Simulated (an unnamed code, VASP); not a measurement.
## AgI in VASP and in the unnamed code

```xyz
2
Lattice="0.0000 3.1928 3.1928 3.1928 0.0000 3.1928 3.1928 3.1928 0.0000" Properties=species:S:1:pos:R:3 pbc="T T T"
I     4.7891    4.7891    4.7891
Ag    0.0000    0.0000    0.0000
```

Alike in both runs: task single point; functional LDA; k mesh 7 × 7 × 7; occupations fermi-dirac, width 0.05 eV; no spin polarisation.

|  | VASP | unnamed code |
| --- | --- | --- |
| version | VASP 6.6.1 | unnamed code |
| potentials or method | VASP PAW LDA potentials, release 64 (I, Ag) | unnamed-code PAW |
| plane-wave cutoff (eV) | 500 | 420 |
| valence electrons in the cell | 18 | 36 |

VASP gave:

| Item | Value |
| --- | --- |
| gap on the k mesh at the Fermi level (eV) | 1.09 |
| least direct gap on the mesh (eV) | 1.09 |
| pressure (GPa) | -0.7 |

Which values does the unnamed code return?

gap on the k mesh at the Fermi level (eV): 1.06; least direct gap on the mesh (eV): 1.06; pressure (GPa): -0.7.

LDA's correlation is that of Perdew and Zunger in VASP and of Perdew and Wang (1992) in the unnamed code. VASP's potentials hold 18 valence electrons a cell and the unnamed code's 36, so a difference there can come from the potentials and not from the codes.

Neither program's run includes spin-orbit coupling. Noted on the unnamed code's run: odd divisions of the mesh miss points on the zone boundary, where band edges often lie, so the gap on the mesh can be too wide.

Cost of the runs:

- unnamed code: 1.6 s of wall time on 1 thread of an Intel Xeon at 2.3 GHz, started by `dft run input.yaml --threads 1 --pin off --max-ram 3584MiB --backend cpu --events-out ev --progress --plain --runs-dir out`.

Each time is that of a single run on a shared host, so it is rough. A run may also have computed things that aren't shown. The unnamed code was a development build.
